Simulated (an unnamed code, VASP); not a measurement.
**In4O in VASP and in the unnamed code**

```
In O
1.0
     4.39606    0.00000    0.00000
     0.00000    4.39606    0.00000
     0.00000    0.00000    6.49376
In O
4 1
Direct
  0.00000 0.50000 0.75509
  0.50000 0.00000 0.75509
  0.00000 0.50000 0.24491
  0.50000 0.00000 0.24491
  0.00000 0.00000 0.00000
```

Alike in both runs: functional PBE; k mesh 10 × 10 × 6; occupations gaussian, width 0.1 eV; no spin polarisation.

The unnamed code relaxed the structure, and its values are those at the end. VASP's run is a single point on that final structure, the one shown.

```csv
,VASP,unnamed code
version,VASP 6.6.1,unnamed code
potentials or method,"VASP PAW PBE potentials, release 64 (In_d, O)","scalar-relativistic, plane waves, PAW"
plane-wave cutoff (eV),520,420
valence electrons in the cell,58,58
```

|  | VASP | unnamed code | unnamed code less VASP |
| --- | --- | --- | --- |
| gap on the k mesh at the Fermi level (eV) | none | none | - |
| pressure (GPa) | 0.0 | 0.0 | +0.03 |

A gap of «none» marks a metal or a gap that the smearing closes.

Run times:

|  | VASP | unnamed code |
| --- | --- | --- |
| wall time | not given | 230 s |
| run on | 1 core | 1 thread |
| processor | Intel Xeon 6975P-C (Granite Rapids) | Intel Xeon at 2.5 GHz (Skylake/Cascade Lake) |
| launch command | `mpirun -np 1 vasp_std > vasp.out` | `dft run input.yaml --threads 1 --pin off --max-ram 2560MiB --backend cpu --events-out ev --progress --plain --runs-dir out` |

Each time is that of a single run on a host shared with other jobs, which can slow it. The unnamed code's time covers its whole relaxation, of 5 steps. The unnamed code was a development build.
